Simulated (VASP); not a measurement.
# CdO2 (I4_1/amd) in VASP: notebook

CdO2 is run at these levels: PBEsol, r2SCAN+rVV10; tasks: single point.

Program: VASP 6.6.1. These are calculated values, not measurements. Logs are shortened: lines on timing, memory, paths and dates and some standing lists are left out, and cuts for length are marked.

### 1 The cell of the first run

Symmetry: I4_1/amd, No. 141, tetragonal system. The conventional cell has a = 6.378 Å, b = 6.378 Å, c = 3.782 Å, α = 90.00°, β = 90.00°, γ = 90.00°. Cd (site symmetry -4m2) has 8 O at 2.13 to 2.85 Å within 2.9 Å. O (site symmetry 2/m) has 4 Cd at 2.13 to 2.85 Å and 4 O at 2.45 Å within 2.9 Å.

### 2 Single point, PBEsol

Contents of INCAR:

```
  ALGO = Normal
  EDIFF = 1E-6
  ENCUT = 520
  GGA = PS
  ISIF = 2
  ISMEAR = -1
  LASPH = T
  LCHARG = F
  LREAL = F
  LWAVE = F
  NBANDS = 33
  NELM = 100
  PREC = Accurate
  SIGMA = 0.03
```

Contents of KPOINTS:

```
k-points
0
Gamma
  6 6 6
```

Contents of POSCAR:

```
CdO2
1.0
   -3.1888234109      3.1888234109      1.8908584160
    3.1888234109     -3.1888234109      1.8908584160
    3.1888234109      3.1888234109     -1.8908584160
Cd O
2 4
Direct
    0.0000000000      0.0000000000      0.0000000000
    0.7500000000      0.2500000000      0.5000000000
    0.3750000000      0.6250006285      0.7500006285
    1.3750006285      0.6250000000      1.2500006285
    0.3749993715      0.1250000000     -0.2500006285
    0.8750000000     -0.3750006285      0.2499993715
```

Potentials or basis: VASP PAW PBE potentials, release 64 (Cd, O).

Run with:

```
$ cat potpaw_PBE.64/Cd/POTCAR potpaw_PBE.64/O/POTCAR > POTCAR
$ mpirun -np 1 vasp_std > vasp.out
```

OUTCAR:

```text
EDIFF = 1E-6
   ENCUT = 520
   GGA = PS
   ISIF = 2
   ISMEAR = -1
   LASPH = T
   LREAL = F
   NELM = 100
   PREC = Accurate

 ion  position               nearest neighbor table
   1  0.000  0.000  0.000-   4 2.13   6 2.13   3 2.13   5 2.13   6 2.85   3 2.85   4 2.85   5 2.85
                             2 3.33   2 3.33   2 3.33   2 3.33
   2  0.750  0.250  0.500-   3 2.13   5 2.13   4 2.13   6 2.13   4 2.85   3 2.85   5 2.85   6 2.85
                             1 3.33   1 3.33   1 3.33   1 3.33
   3  0.375  0.625  0.750-   1 2.13   2 2.13   1 2.85   2 2.85
   4  0.375  0.625  0.250-   2 2.13   1 2.13   1 2.85   2 2.85
   5  0.375  0.125  0.750-   2 2.13   1 2.13   2 2.85   1 2.85
   6  0.875  0.625  0.250-   1 2.13   2 2.13   1 2.85   2 2.85

  LATTYP: Found a body centered tetragonal cell.
 ALAT       =     6.3776468218
 C/A-ratio  =     0.5929642920

  Lattice vectors:

 A1 = (  -3.1888234109,   3.1888234109,   1.8908584160)
 A2 = (   3.1888234109,  -3.1888234109,   1.8908584160)
 A3 = (   3.1888234109,   3.1888234109,  -1.8908584160)

Analysis of symmetry for initial positions (statically):
=====================================================================
 Subroutine PRICEL returns:
 Original cell was already a primitive cell.

 Routine SETGRP: Setting up the symmetry group for a
 body centered tetragonal supercell.

 Subroutine GETGRP returns: Found 16 space group operations
 (whereof  8 operations were pure point group operations)
 out of a pool of 16 trial point group operations.

The static configuration has the point symmetry D_2d.
 The point group associated with its full space group is D_4h.

Analysis of symmetry for dynamics (positions and initial velocities):
=====================================================================
 Subroutine PRICEL returns:
 Original cell was already a primitive cell.

 Routine SETGRP: Setting up the symmetry group for a
 body centered tetragonal supercell.

 Subroutine GETGRP returns: Found 16 space group operations
 (whereof  8 operations were pure point group operations)
 out of a pool of 16 trial point group operations.

The dynamic configuration has the point symmetry D_2d.
 The point group associated with its full space group is D_4h.

 Subroutine INISYM returns: Found 16 space group operations
 (whereof  8 operations are pure point group operations),
 and found     1 'primitive' translations

----------------------------------------------------------------------------------------

                                     Primitive cell

  volume of cell :      76.9095

  direct lattice vectors                    reciprocal lattice vectors
    -3.188823411  3.188823411  1.890858416     0.000000000  0.156797645  0.264430163
     3.188823411 -3.188823411  1.890858416     0.156797645  0.000000000  0.264430163
     3.188823411  3.188823411 -1.890858416     0.156797645  0.156797645  0.000000000

  length of vectors
     4.890044483  4.890044483  4.890044483     0.307422857  0.307422857  0.221745356

  position of ions in fractional coordinates (direct lattice)
     0.000000000  0.000000000  0.000000000
     0.750000000  0.250000000  0.500000000
     0.375000000  0.625000628  0.750000628
     0.375000628  0.625000000  0.250000628
     0.374999372  0.125000000  0.749999372
     0.875000000  0.624999372  0.249999372

  ion indices of the primitive-cell ions
   primitive index   ion index
                 1           1
                 2           2
                 3           3
                 4           4
                 5           5
                 6           6

----------------------------------------------------------------------------------------

 KPOINTS: k-points

Automatic generation of k-mesh.
 Grid dimensions read from file:
 generate k-points for:    6    6    6

 Generating k-lattice:

  Cartesian coordinates                     Fractional coordinates (reciprocal lattice)
     0.000000000  0.026132941  0.044071694     0.166666667  0.000000000  0.000000000
     0.026132941  0.000000000  0.044071694     0.000000000  0.166666667  0.000000000
     0.026132941  0.026132941  0.000000000     0.000000000  0.000000000  0.166666667

  Length of vectors
     0.051237143  0.051237143  0.036957559

  Shift w.r.t. Gamma in fractional coordinates (k-lattice)
     0.000000000  0.000000000  0.000000000

 Subroutine IBZKPT returns following result:
 ===========================================

 Found     30 irreducible k-points:

 Following reciprocal coordinates:
            Coordinates               Weight
  0.000000  0.000000  0.000000      1.000000
  0.166667 -0.000000  0.000000      8.000000
  0.333333  0.000000  0.000000      8.000000
  0.500000  0.000000  0.000000      4.000000
  0.166667  0.166667  0.000000      8.000000
  0.333333  0.166667  0.000000     16.000000
[... 16 lines left out ...]
 -0.333333 -0.333333  0.166667      8.000000
 -0.166667 -0.333333  0.166667      8.000000
 [... further k-points ...]
   k-points           NKPTS =     30   k-points in BZ     NKDIM =     30   number of bands    NBANDS=     33
   number of dos      NEDOS =    301   number of ions     NIONS =      6
   total plane-waves  NPLWV =  46656
   dimension x,y,z NGX =    36 NGY =   36 NGZ =   36
   dimension x,y,z NGXF=    72 NGYF=   72 NGZF=   72
   ions per type =               2   4
   NGX,Y,Z   is equivalent  to a cutoff of  12.24, 12.24, 12.24 a.u.
   NGXF,Y,Z  is equivalent  to a cutoff of  24.48, 24.48, 24.48 a.u.
 SYSTEM =  unknown system
   PREC   = accura    normal or accurate (medium, high low for compatibility)
   ISTART =      0    job   : 0-new  1-cont  2-samecut
   ICHARG =      2    charge: 1-file 2-atom 10-const
   ISPIN  =      1    spin polarized calculation?
   LNONCOLLINEAR =      F non collinear calculations
   LSORBIT =      F    spin-orbit coupling
   LASPH  =      T    aspherical Exc in radial PAW
   ENCUT  =  520.0 eV  38.22 Ry    6.18 a.u.   9.09  9.09  9.09*2*pi/ulx,y,z
   NELM   =    100;   NELMIN=  2; NELMDL= -5     # of ELM steps
   EDIFF  = 0.1E-05   stopping-criterion for ELM
   LREAL  =      F    real-space projection
   EDIFFG = 0.1E-04   stopping-criterion for IOM
   NSW    =      0    number of steps for IOM
   IBRION =     -1    ionic relax: 0-MD 1-quasi-New 2-CG
   NFREE  =      0    steps in history (QN), initial steepest desc. (CG)
   ISIF   =      2    stress and relaxation
   ISYM   =      2    0-nonsym 1-usesym 2-fastsym
   POTIM  = 0.5000    time-step for ionic-motion
   TEBEG  =    0.0;   TEEND  =   0.0 temperature during run
   PSTRESS=    0.0 pullay stress
   NELECT =      48.0000    total number of electrons
   NUPDOWN=      -1.0000    fix difference up-down
   EMIN   =  10.00;   EMAX   =-10.00  energy-range for DOS
   EFERMI =   0.00;   METHOD = LEGACY
   ISMEAR =    -1;   SIGMA  =   0.03  broadening in eV -4-tet -1-fermi 0-gaus
   EFERMI_NEDOS =   21; number of points for ismear=-14 and -15
   IALGO  =     38    algorithm
   IMIX   =      4    mixing-type and parameters
     AMIX     =   0.40;   BMIX     =  1.00
     AMIX_MAG =   1.60;   BMIX_MAG =  1.00
  volume/ion in A,a.u.               =      12.82        86.50
  Fermi-wavevector in a.u.,A,eV,Ry     =   1.399035  2.643793 26.630671  1.957299
  Thomas-Fermi vector in A             =   2.522134
   LORBIT       =      0    0 simple, 1 ext, 2 COOP (PROOUT), +10 PAW based schemes
   GGA     = PS    functional components
   LHFCALC =     F    Hartree Fock is set to
   AEXX    =    0.0000 exact exchange contribution
   IVDW    =     0    specifies the selected vdW correction
   LEPSILON=     F    determine dielectric tensor
   LRPA    =     F    only Hartree local field effects (RPA)
 non-spin polarized calculation
  energy-cutoff  :      520.00
  volume of cell :       76.91
 maximum number of plane-waves:      2095
   NGX = 19   NGY = 19   NGZ = 19

 number of electron      48.0000000 magnetization

 Free energy of the ion-electron system (eV)
  ---------------------------------------------------
  ext. energy  EPLUGINS =         0.00000000
  ---------------------------------------------------
  free energy    TOTEN  =       -22.14924151 eV

  energy without entropy =      -22.14492157  energy(sigma->0) =      -22.14708154

 E-fermi :   0.5225     XC(G=0): -11.1827

 val. band max:        0.4855180038   @ k =  -0.3333  -0.3333   0.3333
 cond. band min:       0.6003034987   @ k =  -0.1667   0.1667   0.0000
 fundamental gap:      0.1147854949
 Fermi energy:         0.5225130358

 k-point     1 :       0.0000    0.0000    0.0000
  band No.  band energies     occupation
      1     -17.4105      2.00000
      2     -15.9735      2.00000
      3     -15.9735      2.00000
      4     -15.0328      2.00000
      5      -6.8341      2.00000
      6      -6.5939      2.00000
[... 25 lines left out ...]
     32      13.2288      0.00000
     33      13.4442      0.00000

 k-point     2 :       0.1667   -0.0000    0.0000
  band No.  band energies     occupation
      1     -17.2866      2.00000
      2     -16.0132      2.00000
      3     -16.0014      2.00000
      4     -15.0994      2.00000
      5      -6.6106      2.00000
      6      -6.4997      2.00000
[... 25 lines left out ...]
     32      12.9502      0.00000
     33      13.1565      0.00000
[... 754 lines left out ...]
     32      12.3943      0.00000
     33      13.7768      0.00000

 k-point    24 :      -0.1667   -0.3333    0.1667
  band No.  band energies     occupation
      1     -16.8396      2.00000
      2     -16.1001      2.00000
      3     -16.0829      2.00000
      4     -15.3987      2.00000
      5      -6.5364      2.00000
      6      -6.4576      2.00000
[... 25 lines left out ...]
     32      12.6435      0.00000
     33      13.0308      0.00000

 [... further k-points ...]

------------------------ aborting loop because EDIFF is reached ----------------------------------------

  FORCE on cell =-STRESS in cart. coord.  units (eV):
  Direction    XX          YY          ZZ          XY          YZ          ZX
  --------------------------------------------------------------------------------------
  -------------------------------------------------------------------------------------
  Total        0.5647542      0.5647542      0.8981581      0.0000000      0.0000000      0.0000000
  in kB       11.7649505     11.7649505     18.7104153      0.0000000      0.0000000      0.0000000
  external PRESSURE =      14.0801055 kB  Pullay stress =       0.0000000 kB

 VOLUME and BASIS-vectors are now :
 -----------------------------------------------------------------------------
  energy-cutoff  :      520.00
  volume of cell :       76.91
      direct lattice vectors                 reciprocal lattice vectors
    -3.188823411  3.188823411  1.890858416     0.000000000  0.156797645  0.264430163
     3.188823411 -3.188823411  1.890858416     0.156797645  0.000000000  0.264430163
     3.188823411  3.188823411 -1.890858416     0.156797645  0.156797645  0.000000000

 POSITION                                       TOTAL-FORCE (eV/Angst)
 -----------------------------------------------------------------------------------
      0.00000      0.00000      0.00000         0.000000      0.000000     -0.000000
     -0.00000      3.18882      0.94543         0.000000      0.000000     -0.000000
      3.18883      1.59441      0.47271        -0.000000      0.000000      0.000000
      1.59441      0.00000      1.41814         0.000000     -0.000000      0.000000
      1.59441      3.18882     -0.47271         0.000000     -0.000000      0.000000
     -0.00000      1.59441      2.36357         0.000000      0.000000      0.000000
 -----------------------------------------------------------------------------------
    total drift:                                0.000000      0.000000     -0.000000

  FREE ENERGIE OF THE ION-ELECTRON SYSTEM (eV)
  ---------------------------------------------------
  free  energy   TOTEN  =       -22.1492415092 eV

  energy  without entropy=      -22.1449215651  energy(sigma->0) =      -22.14708154
```

Run time: 30 s. Hardware: 1 thread of Intel Xeon 6975P-C (Granite Rapids), shared host; peak memory 0.23 GiB.

What came out:

| Item | Value |
| --- | --- |
| Free energy | -22.1492 eV |
| Pressure | 1.4 GPa |
| Band gap on the k mesh | zero (bands 24 and 25 overlap by 1.11 eV) |

Caveat: the PAW data sets were made with another functional, which shifts forces and pressure a little.

### 3 Single point, r2SCAN+rVV10

This run uses another cell than the first one, of 13.06 Å³/atom.

Contents of POSCAR:

```
CdO2
1.0
   -3.2723393756      3.2723393756      1.8290450587
    3.2723393756     -3.2723393756      1.8290450587
    3.2723393756      3.2723393756     -1.8290450587
Cd O
2 4
Direct
    0.0000000000      0.0000000000      0.0000000000
    0.7500000000      0.2500000000      0.5000000000
    0.3750000000      0.6250000000      0.7500000000
    1.3750000000      0.6250000000      1.2500000000
    0.3750000000      0.1250000000     -0.2500000000
    0.8750000000     -0.3750000000      0.2500000000
```

Contents of INCAR.step1:

```
SYSTEM = CdO2
  PREC = Accurate
  ENCUT = 520
  ISMEAR = -1
  SIGMA = 0.03
  LREAL = .False.
  LASPH = .True.
  NELM = 80
  NBANDS = 33
  GGA = PE
  ALGO = Normal
  EDIFF = 1E-4
  LWAVE = .True.
  LCHARG = .False.
```

Contents of INCAR.step2:

```
SYSTEM = CdO2
  PREC = Accurate
  ENCUT = 520
  EDIFF = 1E-6
  ISMEAR = -1
  SIGMA = 0.03
  LREAL = .False.
  LASPH = .True.
  NELM = 80
  ALGO = Normal
  ISIF = 2
  LWAVE = .False.
  LCHARG = .False.
  METAGGA = R2SCAN
  LMIXTAU = .True.
  LUSE_VDW = .True.
  IVDW_NL = 2
  BPARAM = 11.95
  CPARAM = 0.0093
  NBANDS = 33
  ISTART = 1
```

Contents of KPOINTS:

```
Automatic mesh
0
Gamma
  8 8 8
  0 0 0
```

Potentials or basis: VASP PAW PBE potentials, release 64 (Cd, O).

Run with:

```
$ cat potpaw_PBE.64/Cd/POTCAR potpaw_PBE.64/O/POTCAR > POTCAR
$ cp INCAR.step1 INCAR
$ mpirun -np 1 vasp_std > vasp.out
$ cp INCAR.step2 INCAR
$ mpirun -np 1 vasp_std > vasp.out
```

It took 5.8 min on 1 thread of Intel Xeon 6975P-C (Granite Rapids), shared host; peak memory 0.56 GiB.

The run converged. Its results:

| Quantity | Value |
| --- | --- |
| Free energy | -61.6004 eV |
| Pressure | 1.6 GPa |
| Band gap on the k mesh | zero (bands 24 and 25 overlap by 1.14 eV) |

Stress tensor (GPa, compression positive):
```
1.39 0.00 0.00
0.00 1.39 0.00
0.00 0.00 2.05
```

Levels at points of the mesh, in eV from the Fermi level:
| k point | band 22 | band 23 | band 24 | band 25 | band 26 | band 27 |
| --- | --- | --- | --- | --- | --- | --- |
| (0.00, 0.00, 0.00) | -0.76 | 0.51 | 0.51 | 0.59 | 0.63 | 2.41 |
| (0.50, 0.00, 0.00) | -1.26 | -0.60 | -0.35 | 0.58 | 0.60 | 6.90 |
| (0.50, 0.50, 0.00) | -1.26 | -1.15 | -1.15 | 0.54 | 0.54 | 4.99 |
| (0.50, 0.50, 0.50) | -1.16 | -1.04 | -1.04 | -0.62 | -0.62 | 6.67 |

Caveat: the PAW data sets were made with another functional, which shifts forces and pressure a little.

The gap in the log of VASP goes by the Fermi energy; the results here count the filled bands.